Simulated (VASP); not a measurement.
Write the native input for VASP 6.6.1 that does the following.

- Task: single point
- Functional: r2SCAN
- Potentials or basis: VASP PAW PBE potentials, release 64 (Lu)
- Cutoff: 660 eV
- k mesh: 9 × 9 × 9
- Occupations: fermi-dirac, width 0.1 eV
- Spin: no spin polarisation
- Dipole correction: no
- Further INCAR settings: ALGO = Normal; EDIFF = 1e-06; NBANDS = 18

Lu:

```xyz
1
Lattice="0.0000 2.4441 2.4441 2.4441 0.0000 2.4441 2.4441 2.4441 0.0000" Properties=species:S:1:pos:R:3 pbc="T T T"
Lu    0.0000    0.0000    0.0000
```

This isn't the form of Lu at room conditions, which is hcp.

These files were run (other wordings do the same):

POSCAR

```
Lu
1.0
    0.0000000000      2.4441246041      2.4441246041
    2.4441246041      0.0000000000      2.4441246041
    2.4441246041      2.4441246041      0.0000000000
Lu
1
Direct
    0.0000000000      0.0000000000      0.0000000000
```

INCAR.step1

```
ALGO = Normal
EDIFF = 1E-5
ENCUT = 660
GGA = PE
GGA_COMPAT = False
ISMEAR = -1
LASPH = True
LCHARG = False
LREAL = False
LWAVE = True
NBANDS = 18
NELM = 120
PREC = Accurate
SIGMA = 0.1
```

INCAR.step2

```
ALGO = Normal
EDIFF = 1E-6
ENCUT = 660
GGA_COMPAT = False
ISIF = 2
ISMEAR = -1
ISTART = 1
LASPH = True
LCHARG = True
LELF = True
LMIXTAU = True
LREAL = False
LVHAR = True
LWAVE = False
METAGGA = R2SCAN
NBANDS = 18
NELM = 120
PREC = Accurate
SIGMA = 0.1
```

KPOINTS

```
k-points
0
Gamma
  9 9 9
```

Potentials or basis: VASP PAW PBE potentials, release 64 (Lu).

Run with:

```bash
$ cat potpaw_PBE.64/Lu/POTCAR > POTCAR
$ cp INCAR.step1 INCAR
$ mpirun -np 1 vasp_std > vasp.out
$ cp INCAR.step2 INCAR
$ mpirun -np 1 vasp_std > vasp.out
```

Results of the run:

```
Pressure               : 0.3 GPa
Band gap on the k mesh : zero (an odd number of electrons rules out a gap without spin polarisation)
```

Caveat: the PAW data sets were made with another functional, which shifts forces and pressure a little; spin-orbit coupling is left out, which moves the levels of the heavy elements.

Run time: 81 s on 1 thread of Intel Xeon 8481C, with other jobs on the host, peak memory 0.2 GiB.
